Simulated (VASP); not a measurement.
# CsRu4 (R-3m) in VASP: single point with PBE

Aim: the single point of CsRu4 with PBE.

Program: VASP 6.6.1. These are calculated values, not measurements. Logs are shortened: lines on timing, memory, paths and dates and some standing lists are left out, and cuts for length are marked.

**1. The cell of the first run**

It takes space group R-3m (No. 166, trigonal). Conventional cell: a = 5.836 Å, b = 5.836 Å, c = 10.734 Å, α = 90.00°, β = 90.00°, γ = 120.00°. Within 4.0 Å of Cs (site symmetry -3m) lie 18 Ru at 2.92 to 3.95 Å. Within 3.2 Å of Ru (site symmetry 2/m) lie 6 Ru at 2.46 to 2.92 Å and 2 Cs at 2.92 Å. Ru (site symmetry -3m) has 6 Ru at 2.46 Å within 3.2 Å.

The cell was generated, and may not be a known phase.

**2. Single point, PBE**

INCAR

```
SYSTEM = CsRu4
  PREC = Accurate
  ENCUT = 500
  EDIFF = 1E-6
  ISMEAR = 0
  SIGMA = 0.2
  LREAL = .False.
  LASPH = .True.
  NELM = 120
  ALGO = Normal
  ISIF = 2
  LWAVE = .False.
  LCHARG = .False.
  GGA = PE
  NBANDS = 40
  GGA_COMPAT = .False.
```

KPOINTS

```
regular mesh
0
Gamma
  4 4 4
  0 0 0
```

POSCAR

```
CsRu4
1.0
    2.9179547709      1.6846819707      3.5780149397
   -2.9179547709      1.6846819707      3.5780149397
    0.0000000000     -3.3693639466      3.5780149372
Cs Ru
1 4
Direct
    0.0000000000      0.0000000000      0.0000000000
    0.5000000000      0.5000000000      0.0000000000
    0.0000000000      0.5000000000      0.5000000000
    0.5000000000      0.0000000000      0.5000000000
    0.5000000000      0.5000000000      0.5000000000
```

Potentials or basis: VASP PAW PBE potentials, release 64 (Cs_sv, Ru_pv).

Launch:

```bash
> cat potpaw_PBE.64/Cs_sv/POTCAR potpaw_PBE.64/Ru_pv/POTCAR > POTCAR
> mpirun -np 1 vasp_std > vasp.out
```

OUTCAR:

```text
SYSTEM = CsRu4
   PREC = Accurate
   ENCUT = 500
   EDIFF = 1E-6
   ISMEAR = 0
   LREAL = .False.
   LASPH = .True.
   NELM = 120
   ISIF = 2
   GGA = PE

 ion  position               nearest neighbor table
   1  0.000  0.000  0.000-   3 2.92   4 2.92   3 2.92   4 2.92   2 2.92   2 2.92
   2  0.500  0.500  0.000-   5 2.46   5 2.46   4 2.92   3 2.92   4 2.92   3 2.92   1 2.92   1 2.92

   3  0.000  0.500  0.500-   5 2.46   5 2.46   2 2.92   1 2.92   2 2.92   1 2.92   4 2.92   4 2.92

   4  0.500  0.000  0.500-   5 2.46   5 2.46   2 2.92   2 2.92   1 2.92   1 2.92   3 2.92   3 2.92

   5  0.500  0.500  0.500-   2 2.46   2 2.46   4 2.46   3 2.46   4 2.46   3 2.46

  LATTYP: Found a trigonal (rhomboedric) cell.
 ALAT       =     4.9147537371
 COS(alpha) =     0.2950089812

  Lattice vectors:

 A1 = (   2.9179547709,   1.6846819707,   3.5780149397)
 A2 = (  -2.9179547709,   1.6846819707,   3.5780149397)
 A3 = (   0.0000000000,  -3.3693639466,   3.5780149372)

Analysis of symmetry for initial positions (statically):
=====================================================================
 Subroutine PRICEL returns:
 Original cell was already a primitive cell.

 Routine SETGRP: Setting up the symmetry group for a
 trigonal (rhombohedral) supercell.

 Subroutine GETGRP returns: Found 12 space group operations
 (whereof 12 operations were pure point group operations)
 out of a pool of 12 trial point group operations.

The static configuration has the point symmetry D_3d.

Analysis of symmetry for dynamics (positions and initial velocities):
=====================================================================
 Subroutine PRICEL returns:
 Original cell was already a primitive cell.

 Routine SETGRP: Setting up the symmetry group for a
 trigonal (rhombohedral) supercell.

 Subroutine GETGRP returns: Found 12 space group operations
 (whereof 12 operations were pure point group operations)
 out of a pool of 12 trial point group operations.

The dynamic configuration has the point symmetry D_3d.

 Subroutine INISYM returns: Found 12 space group operations
 (whereof 12 operations are pure point group operations),
 and found     1 'primitive' translations

----------------------------------------------------------------------------------------

                                     Primitive cell

  volume of cell :     105.5334

  direct lattice vectors                    reciprocal lattice vectors
     2.917954771  1.684681971  3.578014940     0.171352896  0.098930641  0.093161526
    -2.917954771  1.684681971  3.578014940    -0.171352896  0.098930641  0.093161526
     0.000000000 -3.369363947  3.578014937     0.000000000 -0.197861281  0.093161526

  length of vectors
     4.914753737  4.914753737  4.914753737     0.218696494  0.218696494  0.218696494

  position of ions in fractional coordinates (direct lattice)
     0.000000000  0.000000000  0.000000000
     0.500000000  0.500000000  0.000000000
     0.000000000  0.500000000  0.500000000
     0.500000000  0.000000000  0.500000000
     0.500000000  0.500000000  0.500000000

  ion indices of the primitive-cell ions
   primitive index   ion index
                 1           1
                 2           2
                 3           3
                 4           4
                 5           5

----------------------------------------------------------------------------------------

 KPOINTS: regular mesh

Automatic generation of k-mesh.
 Grid dimensions read from file:
 generate k-points for:    4    4    4

 Generating k-lattice:

  Cartesian coordinates                     Fractional coordinates (reciprocal lattice)
     0.042838224  0.024732660  0.023290382     0.250000000  0.000000000  0.000000000
    -0.042838224  0.024732660  0.023290382     0.000000000  0.250000000  0.000000000
     0.000000000 -0.049465320  0.023290382     0.000000000  0.000000000  0.250000000

  Length of vectors
     0.054674124  0.054674124  0.054674124

  Shift w.r.t. Gamma in fractional coordinates (k-lattice)
     0.000000000  0.000000000  0.000000000

 Subroutine IBZKPT returns following result:
 ===========================================

 Found     13 irreducible k-points:

 Following reciprocal coordinates:
            Coordinates               Weight
  0.000000  0.000000  0.000000      1.000000
  0.250000  0.000000 -0.000000      6.000000
  0.500000  0.000000 -0.000000      3.000000
  0.250000  0.250000 -0.000000      6.000000
  0.500000  0.250000  0.000000     12.000000
 -0.250000  0.250000  0.000000      6.000000
  0.500000  0.500000 -0.000000      3.000000
  0.250000  0.250000  0.250000      2.000000
  0.500000  0.250000  0.250000      6.000000
 -0.250000  0.250000  0.250000      6.000000
  0.500000  0.500000  0.250000      6.000000
 -0.250000  0.500000  0.250000      6.000000
  0.500000  0.500000  0.500000      1.000000
   k-points           NKPTS =     13   k-points in BZ     NKDIM =     13   number of bands    NBANDS=     40
   number of dos      NEDOS =    301   number of ions     NIONS =      5
   total plane-waves  NPLWV =  46656
   dimension x,y,z NGX =    36 NGY =   36 NGZ =   36
   dimension x,y,z NGXF=    72 NGYF=   72 NGZF=   72
   ions per type =               1   4
   NGX,Y,Z   is equivalent  to a cutoff of  12.18, 12.18, 12.18 a.u.
   NGXF,Y,Z  is equivalent  to a cutoff of  24.35, 24.35, 24.35 a.u.
 SYSTEM =  CsRu4
   PREC   = accura    normal or accurate (medium, high low for compatibility)
   ISTART =      0    job   : 0-new  1-cont  2-samecut
   ICHARG =      2    charge: 1-file 2-atom 10-const
   ISPIN  =      1    spin polarized calculation?
   LNONCOLLINEAR =      F non collinear calculations
   LSORBIT =      F    spin-orbit coupling
   LASPH  =      T    aspherical Exc in radial PAW
   ENCUT  =  500.0 eV  36.75 Ry    6.06 a.u.   8.96  8.96  8.96*2*pi/ulx,y,z
   NELM   =    120;   NELMIN=  2; NELMDL= -5     # of ELM steps
   EDIFF  = 0.1E-05   stopping-criterion for ELM
   LREAL  =      F    real-space projection
   EDIFFG = 0.1E-04   stopping-criterion for IOM
   NSW    =      0    number of steps for IOM
   IBRION =     -1    ionic relax: 0-MD 1-quasi-New 2-CG
   NFREE  =      0    steps in history (QN), initial steepest desc. (CG)
   ISIF   =      2    stress and relaxation
   ISYM   =      2    0-nonsym 1-usesym 2-fastsym
   POTIM  = 0.5000    time-step for ionic-motion
   TEBEG  =    0.0;   TEEND  =   0.0 temperature during run
   PSTRESS=    0.0 pullay stress
   NELECT =      65.0000    total number of electrons
   NUPDOWN=      -1.0000    fix difference up-down
   EMIN   =  10.00;   EMAX   =-10.00  energy-range for DOS
   EFERMI =   0.00;   METHOD = LEGACY
   ISMEAR =     0;   SIGMA  =   0.20  broadening in eV -4-tet -1-fermi 0-gaus
   EFERMI_NEDOS =   21; number of points for ismear=-14 and -15
   IALGO  =     38    algorithm
   IMIX   =      4    mixing-type and parameters
     AMIX     =   0.40;   BMIX     =  1.00
     AMIX_MAG =   1.60;   BMIX_MAG =  1.00
  volume/ion in A,a.u.               =      21.11       142.43
  Fermi-wavevector in a.u.,A,eV,Ry     =   1.392887  2.632175 26.397141  1.940135
  Thomas-Fermi vector in A             =   2.516587
   LORBIT       =      0    0 simple, 1 ext, 2 COOP (PROOUT), +10 PAW based schemes
   GGA     = PE    functional components
   LHFCALC =     F    Hartree Fock is set to
   AEXX    =    0.0000 exact exchange contribution
   IVDW    =     0    specifies the selected vdW correction
   LEPSILON=     F    determine dielectric tensor
   LRPA    =     F    only Hartree local field effects (RPA)
 non-spin polarized calculation
 Gauss-broadening in eV      SIGMA  =   0.20
  energy-cutoff  :      500.00
  volume of cell :      105.53
 maximum number of plane-waves:      2708
   NGX = 17   NGY = 17   NGZ = 17

 number of electron      65.0000037 magnetization

 Free energy of the ion-electron system (eV)
  ---------------------------------------------------
  ext. energy  EPLUGINS =         0.00000000
  ---------------------------------------------------
  free energy    TOTEN  =       -29.51135209 eV

  energy without entropy =      -29.34020754  energy(sigma->0) =      -29.42577982

 E-fermi :   6.7055     XC(G=0): -11.3621

 val. band max:        6.6360368022   @ k =   0.5000   0.5000   0.2500
 cond. band min:       6.7326588362   @ k =   0.5000   0.2500   0.2500
 fundamental gap:      0.0966220341
 Fermi energy:         6.7055138600

 k-point     1 :       0.0000    0.0000    0.0000
  band No.  band energies     occupation
      1     -37.0897      2.00000
      2     -36.6085      2.00000
      3     -36.6085      2.00000
      4     -35.4739      2.00000
      5     -35.4631      2.00000
      6     -35.4631      2.00000
[... 32 lines left out ...]
     39      10.4923      0.00000
     40      10.4923      0.00000

 k-point     2 :       0.2500    0.0000   -0.0000
  band No.  band energies     occupation
      1     -37.0337      2.00000
      2     -36.6057      2.00000
      3     -36.5262      2.00000
      4     -35.5686      2.00000
      5     -35.4678      2.00000
      6     -35.4505      2.00000
[... 32 lines left out ...]
     39      10.4219      0.00000
     40      10.6263      0.00000

 k-point     3 :       0.5000    0.0000   -0.0000
  band No.  band energies     occupation
      1     -36.9861      2.00000
      2     -36.6029      2.00000
      3     -36.3809      2.00000
      4     -35.7611      2.00000
      5     -35.4664      2.00000
      6     -35.4353      2.00000
[... 32 lines left out ...]
     39       9.6611      0.00000
     40      10.1669      0.00000

 k-point     4 :       0.2500    0.2500   -0.0000
  band No.  band energies     occupation
      1     -36.9737      2.00000
      2     -36.5594      2.00000
      3     -36.4940      2.00000
      4     -35.6027      2.00000
      5     -35.5429      2.00000
      6     -35.4557      2.00000
[... 32 lines left out ...]
     39      10.5682      0.00000
     40      10.5750      0.00000
[... 299 lines left out ...]
     39       9.3167      0.00000
     40      10.7731      0.00000

 k-point    12 :      -0.2500    0.5000    0.2500
  band No.  band energies     occupation
      1     -36.8231      2.00000
      2     -36.4973      2.00000
      3     -36.3674      2.00000
      4     -35.7906      2.00000
      5     -35.5851      2.00000
      6     -35.5417      2.00000
[... 32 lines left out ...]
     39       9.3069      0.00000
     40       9.5538      0.00000

 k-point    13 :       0.5000    0.5000    0.5000
  band No.  band energies     occupation
      1     -36.6313      2.00000
      2     -36.3331      2.00000
      3     -36.3331      2.00000
      4     -35.9091      2.00000
      5     -35.7093      2.00000
      6     -35.7093      2.00000
[... 32 lines left out ...]
     39       9.9414      0.00000
     40      10.9602      0.00000

------------------------ aborting loop because EDIFF is reached ----------------------------------------

  FORCE on cell =-STRESS in cart. coord.  units (eV):
  Direction    XX          YY          ZZ          XY          YZ          ZX
  --------------------------------------------------------------------------------------
  -------------------------------------------------------------------------------------
  Total        0.5722860      0.5722860      0.1143011      0.0000000      0.0000000      0.0000000
  in kB        8.6882801      8.6882801      1.7352860      0.0000000      0.0000000      0.0000000
  external PRESSURE =       6.3706154 kB  Pullay stress =       0.0000000 kB

 VOLUME and BASIS-vectors are now :
 -----------------------------------------------------------------------------
  energy-cutoff  :      500.00
  volume of cell :      105.53
      direct lattice vectors                 reciprocal lattice vectors
     2.917954771  1.684681971  3.578014940     0.171352896  0.098930641  0.093161526
    -2.917954771  1.684681971  3.578014940    -0.171352896  0.098930641  0.093161526
     0.000000000 -3.369363947  3.578014937     0.000000000 -0.197861281  0.093161526

 POSITION                                       TOTAL-FORCE (eV/Angst)
 -----------------------------------------------------------------------------------
      0.00000      0.00000      0.00000         0.000000      0.000000     -0.000000
      0.00000      1.68468      3.57801        -0.000000      0.000000      0.000000
     -1.45898     -0.84234      3.57801         0.000000     -0.000000     -0.000000
      1.45898     -0.84234      3.57801        -0.000000      0.000000      0.000000
      0.00000     -0.00000      5.36702         0.000000     -0.000000      0.000000
 -----------------------------------------------------------------------------------
    total drift:                               -0.000000     -0.000000      0.000000

  FREE ENERGIE OF THE ION-ELECTRON SYSTEM (eV)
  ---------------------------------------------------
  free  energy   TOTEN  =       -29.5113520940 eV

  energy  without entropy=      -29.3402075438  energy(sigma->0) =      -29.42577982
```

Wall time 53 s (1 thread of Intel Xeon 8481C, shared host); peak memory 0.22 GiB.

What came out:

```yaml
Free_energy: -29.5114 eV
Pressure: 0.6 GPa
Band_gap_on_the_k_mesh: zero (an odd number of electrons rules out a gap without spin polarisation)
```

Levels at points of the mesh, in eV from the Fermi level:
| k point | band 30 | band 31 | band 32 | band 33 | band 34 | band 35 |
| --- | --- | --- | --- | --- | --- | --- |
| (0.00, 0.00, 0.00) | 0.11 | 0.11 | 0.94 | 0.94 | 1.17 | 1.33 |
| (0.50, 0.00, 0.00) | -0.98 | -0.39 | 0.10 | 0.27 | 0.72 | 0.78 |
| (0.50, 0.50, 0.00) | -0.96 | -0.59 | -0.54 | -0.51 | -0.25 | 0.25 |
| (0.50, 0.50, 0.50) | -0.90 | -0.66 | -0.66 | -0.63 | -0.48 | -0.13 |

Caveat: spin-orbit coupling is left out, which moves the levels of the heavy elements.

The gap in the log of VASP goes by the Fermi energy; the results here count the filled bands.